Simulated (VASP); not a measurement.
# Fe (P6_3/mmc) in VASP: a series of runs, part 2 of 2

VASP 6.6.1. The steps go on from the part before.

### Step 3. Single point, PBEsol (strain +0.0400 x Voigt [0, 0, 1, 0, 0, 0])

INCAR

```
PREC     = Accurate       # precision mode
ENCUT    = 520            # plane-wave cutoff, eV
EDIFF    = 1E-6           # SCF threshold, eV
ISMEAR   = 0              # smearing method
SIGMA    = 0.15           # smearing width, eV
LREAL    = False          # projectors in reciprocal space
LASPH    = True           # aspherical terms in the spheres
NELM     = 60             # most SCF steps
ALGO     = Normal         # electronic algorithm
ISIF     = 2              # what is computed and relaxed
LWAVE    = False          # write WAVECAR
LCHARG   = False          # write CHGCAR
GGA      = PS             # functional
NBANDS   = 15             # bands
```

KPOINTS

```
Automatic mesh
0
Gamma
  24 24 12
```

POSCAR

```
Fe
1.0
    2.4341575853      0.0000000000      0.0000000000
   -1.2170787927      2.1080423057      0.0000000000
    0.0000000000      0.0000000000      3.9956118488
Fe
2
Direct
    0.3333333333      0.6666666667      0.2500000000
    0.6666666667      0.3333333333      0.7500000000
```

Potentials or basis: VASP PAW PBE potentials, release 64 (Fe).

Command:

```sh
$ cat potpaw_PBE.64/Fe/POTCAR > POTCAR
$ mpirun -np 1 vasp_std > vasp.out
```

OUTCAR:

```text
PREC = Accurate
   ENCUT = 520
   EDIFF = 1E-6
   ISMEAR = 0
   LREAL = False
   LASPH = True
   NELM = 60
   ISIF = 2
   GGA = PS

 ion  position               nearest neighbor table
   1  0.333  0.667  0.250-   2 2.44   2 2.44   2 2.44   2 2.44   2 2.44   2 2.44
   2  0.667  0.333  0.750-   1 2.44   1 2.44   1 2.44   1 2.44   1 2.44   1 2.44

  LATTYP: Found a hexagonal cell.
 ALAT       =     2.4341575853
 C/A-ratio  =     1.6414762433

  Lattice vectors:

 A1 = (   2.4341575853,   0.0000000000,   0.0000000000)
 A2 = (  -1.2170787927,   2.1080423057,   0.0000000000)
 A3 = (   0.0000000000,   0.0000000000,   3.9956118488)

Analysis of symmetry for initial positions (statically):
=====================================================================
 Subroutine PRICEL returns:
 Original cell was already a primitive cell.

 Routine SETGRP: Setting up the symmetry group for a
 hexagonal supercell.

 Subroutine GETGRP returns: Found 24 space group operations
 (whereof 12 operations were pure point group operations)
 out of a pool of 24 trial point group operations.

The static configuration has the point symmetry D_3d.
 The point group associated with its full space group is D_6h.

Analysis of symmetry for dynamics (positions and initial velocities):
=====================================================================
 Subroutine PRICEL returns:
 Original cell was already a primitive cell.

 Routine SETGRP: Setting up the symmetry group for a
 hexagonal supercell.

 Subroutine GETGRP returns: Found 24 space group operations
 (whereof 12 operations were pure point group operations)
 out of a pool of 24 trial point group operations.

The dynamic configuration has the point symmetry D_3d.
 The point group associated with its full space group is D_6h.

 Subroutine INISYM returns: Found 24 space group operations
 (whereof 12 operations are pure point group operations),
 and found     1 'primitive' translations

----------------------------------------------------------------------------------------

                                     Primitive cell

  volume of cell :      20.5027

  direct lattice vectors                    reciprocal lattice vectors
     2.434157585  0.000000000  0.000000000     0.410819746  0.237186891  0.000000000
    -1.217078793  2.108042306  0.000000000     0.000000000  0.474373781  0.000000000
     0.000000000  0.000000000  3.995611849     0.000000000  0.000000000  0.250274561

  length of vectors
     2.434157585  2.434157585  3.995611849     0.474373781  0.474373781  0.250274561

  position of ions in fractional coordinates (direct lattice)
     0.333333333  0.666666667  0.250000000
     0.666666667  0.333333333  0.750000000

  ion indices of the primitive-cell ions
   primitive index   ion index
                 1           1
                 2           2

----------------------------------------------------------------------------------------

 KPOINTS: Automatic mesh

Automatic generation of k-mesh.
 Grid dimensions read from file:
 generate k-points for:   24   24   12

 Generating k-lattice:

  Cartesian coordinates                     Fractional coordinates (reciprocal lattice)
     0.017117489  0.009882787  0.000000000     0.041666667 -0.000000000  0.000000000
     0.000000000  0.019765574  0.000000000     0.000000000  0.041666667  0.000000000
     0.000000000  0.000000000  0.020856213     0.000000000  0.000000000  0.083333333

  Length of vectors
     0.019765574  0.019765574  0.020856213

  Shift w.r.t. Gamma in fractional coordinates (k-lattice)
     0.000000000  0.000000000  0.000000000

 Subroutine IBZKPT returns following result:
 ===========================================

 Found    427 irreducible k-points:

 Following reciprocal coordinates:
            Coordinates               Weight
  0.000000  0.000000  0.000000      1.000000
  0.041667 -0.000000  0.000000      6.000000
  0.083333 -0.000000  0.000000      6.000000
  0.125000  0.000000  0.000000      6.000000
  0.166667  0.000000  0.000000      6.000000
  0.208333  0.000000  0.000000      6.000000
[... 16 lines left out ...]
  0.416667  0.041667  0.000000     12.000000
  0.458333  0.041667  0.000000     12.000000
 [... further k-points ...]
   k-points           NKPTS =    427   k-points in BZ     NKDIM =    427   number of bands    NBANDS=     15
   number of dos      NEDOS =    301   number of ions     NIONS =      2
   total plane-waves  NPLWV =   9720
   dimension x,y,z NGX =    18 NGY =   18 NGZ =   30
   dimension x,y,z NGXF=    36 NGYF=   36 NGZF=   60
   ions per type =               2
   NGX,Y,Z   is equivalent  to a cutoff of  12.29, 12.29, 12.48 a.u.
   NGXF,Y,Z  is equivalent  to a cutoff of  24.59, 24.59, 24.96 a.u.
 SYSTEM =  unknown system
   PREC   = accura    normal or accurate (medium, high low for compatibility)
   ISTART =      0    job   : 0-new  1-cont  2-samecut
   ICHARG =      2    charge: 1-file 2-atom 10-const
   ISPIN  =      1    spin polarized calculation?
   LNONCOLLINEAR =      F non collinear calculations
   LSORBIT =      F    spin-orbit coupling
   LASPH  =      T    aspherical Exc in radial PAW
   ENCUT  =  520.0 eV  38.22 Ry    6.18 a.u.   4.53  4.53  7.43*2*pi/ulx,y,z
   NELM   =     60;   NELMIN=  2; NELMDL= -5     # of ELM steps
   EDIFF  = 0.1E-05   stopping-criterion for ELM
   LREAL  =      F    real-space projection
   EDIFFG = 0.1E-04   stopping-criterion for IOM
   NSW    =      0    number of steps for IOM
   IBRION =     -1    ionic relax: 0-MD 1-quasi-New 2-CG
   NFREE  =      0    steps in history (QN), initial steepest desc. (CG)
   ISIF   =      2    stress and relaxation
   ISYM   =      2    0-nonsym 1-usesym 2-fastsym
   POTIM  = 0.5000    time-step for ionic-motion
   TEBEG  =    0.0;   TEEND  =   0.0 temperature during run
   PSTRESS=    0.0 pullay stress
   NELECT =      16.0000    total number of electrons
   NUPDOWN=      -1.0000    fix difference up-down
   EMIN   =  10.00;   EMAX   =-10.00  energy-range for DOS
   EFERMI =   0.00;   METHOD = LEGACY
   ISMEAR =     0;   SIGMA  =   0.15  broadening in eV -4-tet -1-fermi 0-gaus
   EFERMI_NEDOS =   21; number of points for ismear=-14 and -15
   IALGO  =     38    algorithm
   IMIX   =      4    mixing-type and parameters
     AMIX     =   0.40;   BMIX     =  1.00
     AMIX_MAG =   1.60;   BMIX_MAG =  1.00
  volume/ion in A,a.u.               =      10.25        69.18
  Fermi-wavevector in a.u.,A,eV,Ry     =   1.507224  2.848240 30.908673  2.271723
  Thomas-Fermi vector in A             =   2.617838
   LORBIT       =      0    0 simple, 1 ext, 2 COOP (PROOUT), +10 PAW based schemes
   GGA     = PS    functional components
   LHFCALC =     F    Hartree Fock is set to
   AEXX    =    0.0000 exact exchange contribution
   IVDW    =     0    specifies the selected vdW correction
   LEPSILON=     F    determine dielectric tensor
   LRPA    =     F    only Hartree local field effects (RPA)
 non-spin polarized calculation
 Gauss-broadening in eV      SIGMA  =   0.15
  energy-cutoff  :      520.00
  volume of cell :       20.50
 maximum number of plane-waves:       570
   NGX =  9   NGY =  9   NGZ = 15

 number of electron      16.0000017 magnetization

 Free energy of the ion-electron system (eV)
  ---------------------------------------------------
  ext. energy  EPLUGINS =         0.00000000
  ---------------------------------------------------
  free energy    TOTEN  =       -17.81916994 eV

  energy without entropy =      -17.78930971  energy(sigma->0) =      -17.80423982

 E-fermi :   6.6699     XC(G=0): -13.9181

 val. band max:        6.6615174101   @ k =   0.1250   0.1250   0.3333
 cond. band min:       6.6711625779   @ k =   0.2083   0.0833   0.2500
 fundamental gap:      0.0096451679
 Fermi energy:         6.6698679445

 k-point     1 :       0.0000    0.0000    0.0000
  band No.  band energies     occupation
      1      -2.2501      2.00000
      2       1.7327      2.00000
      3       4.9163      2.00000
      4       5.0549      2.00000
      5       5.0549      2.00000
      6       5.4592      2.00000
      7       5.4592      2.00000
      8       6.0123      2.00000
      9       6.0123      2.00000
     10       6.7161      0.66307
     11       7.3789      0.00000
     12       7.3789      0.00000
     13      14.8216      0.00000
     14      29.0214      0.00000
[... 401 lines left out ...]
      2       2.2995      2.00000
      3       2.5249      2.00000
      4       4.7017      2.00000
      5       4.9029      2.00000
      6       5.0139      2.00000
      7       5.4732      2.00000
      8       7.5978      0.00000
      9       7.6417      0.00000
     10       7.7349      0.00000
     11       9.3436      0.00000
     12      11.7694      0.00000
     13      17.5148      0.00000
     14      18.3665      0.00000
     15      20.8603      0.00000

 [... further k-points ...]
[... 5 lines left out ...]
  --------------------------------------------------------------------------------------
  -------------------------------------------------------------------------------------
  Total       -0.9448018     -0.9448018     -3.0525518      0.0000000      0.0000000      0.0000000
  in kB      -73.8312101    -73.8312101   -238.5406045      0.0000000      0.0000000      0.0000000
  external PRESSURE =    -128.7343416 kB  Pullay stress =       0.0000000 kB

 VOLUME and BASIS-vectors are now :
 -----------------------------------------------------------------------------
  energy-cutoff  :      520.00
  volume of cell :       20.50
      direct lattice vectors                 reciprocal lattice vectors
     2.434157585  0.000000000  0.000000000     0.410819746  0.237186891  0.000000000
    -1.217078793  2.108042306  0.000000000     0.000000000  0.474373781  0.000000000
     0.000000000  0.000000000  3.995611849     0.000000000  0.000000000  0.250274561

 POSITION                                       TOTAL-FORCE (eV/Angst)
 -----------------------------------------------------------------------------------
     -0.00000      1.40536      0.99890        -0.000000     -0.000000      0.000000
      1.21708      0.70268      2.99671         0.000000      0.000000      0.000000
 -----------------------------------------------------------------------------------
    total drift:                               -0.000000      0.000000     -0.000000

  FREE ENERGIE OF THE ION-ELECTRON SYSTEM (eV)
  ---------------------------------------------------
  free  energy   TOTEN  =       -17.8191699410 eV

  energy  without entropy=      -17.7893097066  energy(sigma->0) =      -17.80423982
```

It took 62 s on 1 thread of Intel Xeon Platinum 8488C (Sapphire Rapids), shared host; peak memory 0.22 GiB.

Results:

- Free energy: -17.8192 eV
- Pressure: -12.9 GPa
- Band gap on the k mesh: zero (bands 8 and 9 overlap by 1.82 eV)

Caveat: the cell differs from its parent crystal (strain +0.0400 x Voigt [0, 0, 1, 0, 0, 0]); the cell stands under tension; the PAW data sets were made with another functional, which shifts forces and pressure a little; the run has no spin polarisation. Spin polarisation is off, so any magnetic state and its effect on volume and gap are missing.
